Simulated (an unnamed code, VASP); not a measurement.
C: VASP beside the unnamed code

The input POSCAR:

```
C
1.0
    0.0000000000     -4.2535130793      0.0000000000
   -2.4558424083     -2.1267565396     -3.5617636613
    2.4558424083     -2.1267565396     -3.5617636613
C
8
Direct
    0.8332960723      0.5000000000      0.5000000000
    0.8332960723      0.0000000000      0.0000000000
    0.3332960723      0.7500000000      0.2500000000
    0.3332960723      0.2500000000      0.7500000000
    0.1667039277      0.5000000000      0.5000000000
    0.1667039277      0.0000000000      0.0000000000
    0.6667039277      0.7500000000      0.2500000000
    0.6667039277      0.2500000000      0.7500000000
```

The input INCAR.step1:

```
PREC = Accurate ; ENCUT = 520
ISMEAR = 0 ; SIGMA = 0.05
LREAL = F ; LASPH = T
NELM = 80 ; NBANDS = 26
GGA = PE ; ALGO = Normal
EDIFF = 1E-4 ; LWAVE = T
LCHARG = F
```

The input INCAR.step2:

```
PREC = Accurate ; ENCUT = 520
EDIFF = 1E-6 ; ISMEAR = 0
SIGMA = 0.05 ; LREAL = F
LASPH = T ; NELM = 80
ALGO = Normal ; ISIF = 2
LWAVE = F ; LCHARG = F
METAGGA = R2SCAN ; LMIXTAU = T
NBANDS = 26 ; ISTART = 1
```

File KPOINTS:

```
regular mesh
0
Gamma
  8 8 8
```

Input for the unnamed code:

```yaml
crystal:
  lattice:
    - [0.0, -4.2535130786, 0.0]
    - [-2.4558424086, -2.1267565393, -3.5617636578]
    - [2.4558424086, -2.1267565393, -3.5617636578]
  atoms:
    - { symbol: C, position: [0.8332960723, 0.5, 0.5] }
    - { symbol: C, position: [0.8332960723, 0.0, 0.0] }
    - { symbol: C, position: [0.3332960723, 0.75, 0.25] }
    - { symbol: C, position: [0.3332960723, 0.25, 0.75] }
    - { symbol: C, position: [0.1667039277, 0.5, 0.5] }
    - { symbol: C, position: [0.1667039277, 0.0, 1.0] }
    - { symbol: C, position: [0.6667039277, 0.75, 0.25] }
    - { symbol: C, position: [0.6667039277, 0.25, 0.75] }
basis:
  ecutwfc: 500
kpoints:
  mp_grid: { grid: [8, 8, 8] }
hamiltonian:
  xc: r2scan
scf:
  occupations: { method: gaussian, width: 0.05 }
output:
  forces: true
  stress: true
  eigenvalues: true
```

Alike in both runs: task single point; functional r2SCAN; k mesh 8 × 8 × 8; occupations gaussian, width 0.05 eV; no spin polarisation.

|  | VASP | unnamed code |
| --- | --- | --- |
| version | VASP 6.6.1 | unnamed code |
| potentials or method | VASP PAW PBE potentials, release 64 (C) | scalar-relativistic, plane waves, PAW |
| plane-wave cutoff (eV) | 520 | 500 |
| valence electrons in the cell | 32 | 32 |

The unnamed code gave:

| Quantity | Value |
| --- | --- |
| gap on the k mesh at the Fermi level (eV) | 0.02 |
| least direct gap on the mesh (eV) | 0.02 |
| pressure (GPa) | 0.0 |
| traceless stress, the component that is largest in VASP (GPa) | 0.02 |
| rms of the force components (eV/Å) | 0.008 |

**Question.** Estimate VASP's values.

**Answer.** gap on the k mesh at the Fermi level (eV): 0.02; least direct gap on the mesh (eV): 0.02; pressure (GPa): 0.7; traceless stress, the component that is largest in VASP (GPa): -0.72; rms of the force components (eV/Å): 0.008.

VASP's potentials were made for PBE, not for r2SCAN. Atom by atom the forces differ by 0.000 eV/Å (rms over components).

Cost of the runs:

|  | VASP | unnamed code |
| --- | --- | --- |
| wall time | not given | 11 s |
| run on | 1 core | 2 threads |
| processor | Intel Xeon 8259CL | Arm Neoverse V2 |
| launch command | `mpirun -np 1 vasp_std > vasp.out` | `dft run input.yaml --threads 2 --pin off --max-ram 5120MiB --backend cpu --events-out ev --progress --plain --runs-dir out` |

Each run was timed once on a shared host, so it is rough. A run may also have computed things that aren't shown. The unnamed code was a development build.
